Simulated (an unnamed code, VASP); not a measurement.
## Two plane-wave programs on Cs3Sb4Se

INCAR

```
SYSTEM = Cs3Sb4Se
  PREC = Accurate
  ENCUT = 600
  EDIFF = 1E-6
  ISMEAR = 0
  SIGMA = 0.1
  LREAL = .FALSE.
  LASPH = .TRUE.
  NELM = 60
  ALGO = Normal
  ISIF = 3
  LWAVE = .FALSE.
  LCHARG = .FALSE.
  GGA = PE
  IBRION = 2
  NSW = 100
  EDIFFG = -0.01
```

KPOINTS

```
Automatic mesh
0
G
  6 6 6
  0 0 0
```

The input POSCAR:

```
Cs3Sb4Se
1.0
    6.9244352900      0.0000000000      0.0000000000
    0.0000000000      6.9244352900      0.0000000000
    0.0000000000      0.0000000000      6.9244352900
Cs Sb Se
3 4 1
Direct
    0.0000000000      0.0000000000      0.5000000000
    0.0000000000      0.5000000000      0.0000000000
    0.5000000000      0.0000000000      0.0000000000
    0.0000000000      0.0000000000      0.0000000000
    0.5000000000      0.5000000000      0.0000000000
    0.5000000000      0.0000000000      0.5000000000
    0.0000000000      0.5000000000      0.5000000000
    0.5000000000      0.5000000000      0.5000000000
```

Input for the unnamed code:

```yaml
crystal:
  lattice:
    - [6.92443529, 0.0, 0.0]
    - [0.0, 6.92443529, 0.0]
    - [0.0, 0.0, 6.92443529]
  atoms:
    - { symbol: Cs, position: [0.0, 0.0, 0.5] }
    - { symbol: Cs, position: [0.0, 0.5, 0.0] }
    - { symbol: Cs, position: [0.5, 0.0, 0.0] }
    - { symbol: Sb, position: [0.0, 0.0, 0.0] }
    - { symbol: Sb, position: [0.5, 0.5, 0.0] }
    - { symbol: Sb, position: [0.5, 0.0, 0.5] }
    - { symbol: Sb, position: [0.0, 0.5, 0.5] }
    - { symbol: Se, position: [0.5, 0.5, 0.5] }
basis:
  ecutwfc: 420
kpoints:
  mp_grid: { grid: [6, 6, 6] }
hamiltonian:
  xc: pbe
scf:
  occupations: { method: gaussian, width: 0.1 }
output:
  forces: true
  stress: true
  eigenvalues: true
relax:
  adjacent_minimum: "off"
  f_tol: 0.01
  max_steps: 80
  cell: { stress_tol: 0.05 }
```

Change from the starting cell: species swapped into the Ba3SnS4 type (Pm-3m, No. 221).

Alike in both runs: task relaxation of cell and atoms; functional PBE; k mesh 6 × 6 × 6; occupations gaussian, width 0.1 eV; no spin polarisation.

```csv
,VASP,unnamed code
version,VASP 6.6.1,unnamed code
potentials or method,"VASP PAW PBE potentials, release 64 (Cs_sv, Sb, Se)","scalar-relativistic, plane waves, PAW"
plane-wave cutoff (eV),600,420
valence electrons in the cell,53,103
```

```csv
,VASP,unnamed code,unnamed code less VASP
"gap on the k mesh at the Fermi level, each at its own relaxed structure (eV)",none,none,-
relaxed volume (Å³/atom),46.69,46.60,-0.089
relaxed length of the cell vector where the two differ most in proportion (Å),7.202,7.197,-0.0046
```

A gap of «none» marks a metal or a gap that the smearing closes. VASP's potentials hold 53 valence electrons a cell and the unnamed code's 103, so a difference there can come from the potentials and not from the codes.

Neither program's run includes spin-orbit coupling.

Run times:

|  | unnamed code | VASP |
| --- | --- | --- |
| wall time | 155 s | not given |
| run on | 1 thread | 1 core |
| processor | Arm Neoverse V2 | Intel Xeon 6975P-C (Granite Rapids) |
| launch command | `dft run input.yaml --threads 1 --pin off --max-ram 2048MiB --backend cpu --events-out ev --progress --plain --runs-dir out` | `mpirun -np 1 vasp_std > vasp.out` |

Each run was timed once on a host shared with other jobs, which can slow it. The unnamed code's time covers its whole relaxation, of 5 steps. The unnamed code was a development build. These times show the scale of the cost.
